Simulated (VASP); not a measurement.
# Mo (Im-3m) in VASP: single point with PBE

Aim: the single point of Mo with PBE.

All numbers are computed with VASP 6.6.1; they aren't measurements. Logs are shortened: lines on timing, memory, paths and dates and some standing lists are left out, and cuts for length are marked.

### Step 1. The cell of the first run

The structure is cubic, space group Im-3m (No. 229). The conventional cell has a = 3.163 Å, b = 3.163 Å, c = 3.163 Å, α = 90.00°, β = 90.00°, γ = 90.00°. Within 3.6 Å of Mo (site symmetry m-3m) lie 14 Mo at 2.74 to 3.16 Å.

### Step 2. Single point, PBE

File INCAR:

```
SYSTEM = Mo
ALGO     = Normal         ! electronic algorithm
EDIFF    = 1E-6           ! SCF threshold, eV
ENCUT    = 500            ! plane-wave cutoff, eV
GGA      = PE             ! functional
GGA_COMPAT= .FALSE.      
ISIF     = 2              ! what is computed and relaxed
ISMEAR   = 0              ! smearing method
LASPH    = .TRUE.         ! aspherical terms in the spheres
LCHARG   = .FALSE.        ! write CHGCAR
LREAL    = .FALSE.        ! projectors in reciprocal space
LWAVE    = .FALSE.        ! write WAVECAR
NBANDS   = 13             ! bands
NELM     = 120            ! most SCF steps
PREC     = Accurate       ! precision mode
SIGMA    = 0.1            ! smearing width, eV
```

File KPOINTS:

```
k-points
0
G
  8 8 8
  0 0 0
```

File POSCAR:

```
Mo
1.0
   -1.5816435881      1.5816435881      1.5816435881
    1.5816435881     -1.5816435881      1.5816435881
    1.5816435881      1.5816435881     -1.5816435881
Mo
1
Direct
    0.0000000000      0.0000000000      0.0000000000
```

Potentials or basis: VASP PAW PBE potentials, release 64 (Mo_sv).

Started as:

```
$ cat potpaw_PBE.64/Mo_sv/POTCAR > POTCAR
$ mpirun -np 1 vasp_std > vasp.out
```

OUTCAR:

```text
SYSTEM = Mo
   EDIFF = 1E-6
   ENCUT = 500
   GGA = PE
   ISIF = 2
   ISMEAR = 0
   LASPH = .TRUE.
   LREAL = .FALSE.
   NELM = 120
   PREC = Accurate

 ion  position               nearest neighbor table
   1  0.000  0.000  0.000-

  LATTYP: Found a body centered cubic cell.
 ALAT       =     3.1632871762

  Lattice vectors:

 A1 = (  -1.5816435881,   1.5816435881,   1.5816435881)
 A2 = (   1.5816435881,  -1.5816435881,   1.5816435881)
 A3 = (   1.5816435881,   1.5816435881,  -1.5816435881)

Analysis of symmetry for initial positions (statically):
=====================================================================
 Subroutine PRICEL returns:
 Original cell was already a primitive cell.

 Routine SETGRP: Setting up the symmetry group for a
 body centered cubic supercell.

 Subroutine GETGRP returns: Found 48 space group operations
 (whereof 48 operations were pure point group operations)
 out of a pool of 48 trial point group operations.

The static configuration has the point symmetry O_h .

Analysis of symmetry for dynamics (positions and initial velocities):
=====================================================================
 Subroutine PRICEL returns:
 Original cell was already a primitive cell.

 Routine SETGRP: Setting up the symmetry group for a
 body centered cubic supercell.

 Subroutine GETGRP returns: Found 48 space group operations
 (whereof 48 operations were pure point group operations)
 out of a pool of 48 trial point group operations.

The dynamic configuration has the point symmetry O_h .

 Subroutine INISYM returns: Found 48 space group operations
 (whereof 48 operations are pure point group operations),
 and found     1 'primitive' translations

----------------------------------------------------------------------------------------

                                     Primitive cell

  volume of cell :      15.8265

  direct lattice vectors                    reciprocal lattice vectors
    -1.581643588  1.581643588  1.581643588     0.000000000  0.316126847  0.316126847
     1.581643588 -1.581643588  1.581643588     0.316126847  0.000000000  0.316126847
     1.581643588  1.581643588 -1.581643588     0.316126847  0.316126847  0.000000000

  length of vectors
     2.739487054  2.739487054  2.739487054     0.447070874  0.447070874  0.447070874

  position of ions in fractional coordinates (direct lattice)
     0.000000000  0.000000000  0.000000000

  ion indices of the primitive-cell ions
[... 81 lines left out ...]
   ISYM   =      2    0-nonsym 1-usesym 2-fastsym
   POTIM  = 0.5000    time-step for ionic-motion
   TEBEG  =    0.0;   TEEND  =   0.0 temperature during run
   PSTRESS=    0.0 pullay stress
   NELECT =      14.0000    total number of electrons
   NUPDOWN=      -1.0000    fix difference up-down
   EMIN   =  10.00;   EMAX   =-10.00  energy-range for DOS
   EFERMI =   0.00;   METHOD = LEGACY
   ISMEAR =     0;   SIGMA  =   0.10  broadening in eV -4-tet -1-fermi 0-gaus
   EFERMI_NEDOS =   21; number of points for ismear=-14 and -15
   IALGO  =     38    algorithm
   IMIX   =      4    mixing-type and parameters
     AMIX     =   0.40;   BMIX     =  1.00
     AMIX_MAG =   1.60;   BMIX_MAG =  1.00
  volume/ion in A,a.u.               =      15.83       106.80
  Fermi-wavevector in a.u.,A,eV,Ry     =   1.571528  2.969758 33.602327  2.469701
  Thomas-Fermi vector in A             =   2.673099
   LORBIT       =      0    0 simple, 1 ext, 2 COOP (PROOUT), +10 PAW based schemes
   GGA     = PE    functional components
   LHFCALC =     F    Hartree Fock is set to
   AEXX    =    0.0000 exact exchange contribution
   IVDW    =     0    specifies the selected vdW correction
   LEPSILON=     F    determine dielectric tensor
   LRPA    =     F    only Hartree local field effects (RPA)
 non-spin polarized calculation
 Gauss-broadening in eV      SIGMA  =   0.10
  energy-cutoff  :      500.00
  volume of cell :       15.83
 maximum number of plane-waves:       420
   NGX =  9   NGY =  9   NGZ =  9

 number of electron      14.0000004 magnetization

 Free energy of the ion-electron system (eV)
  ---------------------------------------------------
  ext. energy  EPLUGINS =         0.00000000
  ---------------------------------------------------
  free energy    TOTEN  =       -10.91527149 eV

  energy without entropy =      -10.91101030  energy(sigma->0) =      -10.91314089

 E-fermi :  12.2705     XC(G=0): -13.3224

 val. band max:       12.2647565287   @ k =  -0.2500   0.2500   0.1250
 cond. band min:      12.3722536786   @ k =   0.3750   0.0000   0.0000
 fundamental gap:      0.1074971499
 Fermi energy:        12.2705456609

 k-point     1 :       0.0000    0.0000    0.0000
  band No.  band energies     occupation
      1     -48.8952      2.00000
      2     -22.1889      2.00000
      3     -22.1889      2.00000
      4     -22.1889      2.00000
      5       5.2001      2.00000
      6      11.0489      2.00000
      7      11.0489      2.00000
      8      11.0489      2.00000
      9      14.0289      0.00000
     10      14.0289      0.00000
     11      27.2078      0.00000
     12      27.2078      0.00000
     13      27.2078      0.00000
[... 354 lines left out ...]
  band No.  band energies     occupation
      1     -48.5876      2.00000
      2     -23.1885      2.00000
      3     -22.8076      2.00000
      4     -22.6849      2.00000
      5       8.5168      2.00000
      6       9.0697      2.00000
      7      11.7735      2.00000
      8      12.5956      0.00000
      9      15.2259      0.00000
     10      17.3083      0.00000
     11      26.0443      0.00000
     12      28.0614      0.00000
     13      29.1538      0.00000

 [... further k-points ...]

------------------------ aborting loop because EDIFF is reached ----------------------------------------

  FORCE on cell =-STRESS in cart. coord.  units (eV):
  Direction    XX          YY          ZZ          XY          YZ          ZX
  --------------------------------------------------------------------------------------
  -------------------------------------------------------------------------------------
  Total        0.0503678      0.0503678      0.0503678      0.0000000      0.0000000     -0.0000000
  in kB        5.0989169      5.0989169      5.0989169      0.0000000      0.0000000     -0.0000000
  external PRESSURE =       5.0989169 kB  Pullay stress =       0.0000000 kB

 VOLUME and BASIS-vectors are now :
 -----------------------------------------------------------------------------
  energy-cutoff  :      500.00
  volume of cell :       15.83
      direct lattice vectors                 reciprocal lattice vectors
    -1.581643588  1.581643588  1.581643588     0.000000000  0.316126847  0.316126847
     1.581643588 -1.581643588  1.581643588     0.316126847  0.000000000  0.316126847
     1.581643588  1.581643588 -1.581643588     0.316126847  0.316126847  0.000000000

 POSITION                                       TOTAL-FORCE (eV/Angst)
 -----------------------------------------------------------------------------------
      0.00000      0.00000      0.00000         0.000000      0.000000      0.000000
 -----------------------------------------------------------------------------------
    total drift:                                0.000000     -0.000000     -0.000000

  FREE ENERGIE OF THE ION-ELECTRON SYSTEM (eV)
  ---------------------------------------------------
  free  energy   TOTEN  =       -10.9152714858 eV

  energy  without entropy=      -10.9110102992  energy(sigma->0) =      -10.91314089
```

stdout:

```text
POSCAR found type information on POSCAR Mo
 POSCAR found :  1 types and       1 ions
 scaLAPACK will be used
 LDA part: xc-table for (Slater+PW92), standard interpolation
 POSCAR, INCAR and KPOINTS ok, starting setup
 FFT: planning ... GRIDC
 FFT: planning ... GRID_SOFT
 FFT: planning ... GRID
 WAVECAR not read
 entering main loop
```

It took 4.8 s on 1 thread of Intel Xeon 8481C, shared host; peak memory 0.12 GiB.

Results:

- Free energy: -10.9153 eV
- Pressure: 0.5 GPa
- Band gap on the k mesh: zero (bands 7 and 8 overlap by 5.25 eV)

Levels at points of the mesh, in eV from the Fermi level:
```
           k point  band 5  band 6  band 7  band 8  band 9  band 10
(0.00, 0.00, 0.00)   -7.07   -1.22   -1.22   -1.22    1.76     1.76
(0.50, 0.00, 0.00)   -5.13   -3.22    1.70    1.78    2.40     4.77
(0.50, 0.50, 0.50)   -5.22   -5.22    4.03    4.03    4.03     9.09
```

The gap in the log of VASP goes by the Fermi energy; the results here count the filled bands.